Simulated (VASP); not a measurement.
Runs of VASP 6.6.1 on NaOs3. The structure is that of space group Fm-3m (No. 225), or close to it. The cells are those of the table. 

| task | cell | k mesh | gap on the mesh (eV) | pressure (GPa) |
| --- | --- | --- | --- | --- |
| single point | a = 4.367 Å, angles 60.0°, 4 atoms | 14 × 14 × 14 | none | 0.0 |
| relaxation of cell and atoms | relaxed from a = 4.610 Å, angles 60.0°, 4 atoms | 4 × 4 × 4 | none | 0.0 |
| single point | a = 4.365 Å, angles 60.0°, 4 atoms | 6 × 6 × 6 | none | 0.1 |
| single point | a = 4.610 Å, angles 60.0°, 4 atoms | 6 × 6 × 6 | none | (a) |

Alike in all rows: level PBE; potentials or basis VASP PAW PBE potentials, release 64 (Na_pv, Os); no spin polarisation; cutoff (eV) 600; smearing gaussian 0.1 eV.

**Question.** Estimate the missing entries.

**Answer.** (a) -26.4.

Caveats: some runs use coarse meshes; spin-orbit coupling is left out, which moves the levels of the heavy elements; the cell stands under tension (at least some runs).

A k mesh can miss the band edges, and the runs leave out spin-orbit coupling on Os.

A gap of «none» marks levels without a gap at the run's occupations.

Wall-clock times with 4 atoms in the input: PBE single point (3 runs), 36 s to 3.4 min each; PBE cell relaxation, 1.8 min. They ran on one MPI rank of Intel Xeon (Emerald Rapids) or Intel Xeon 8481C. Launch command: `mpirun -np 1 vasp_std > vasp.out`. Each time covers all that its run computed. The hosts were shared with other jobs.
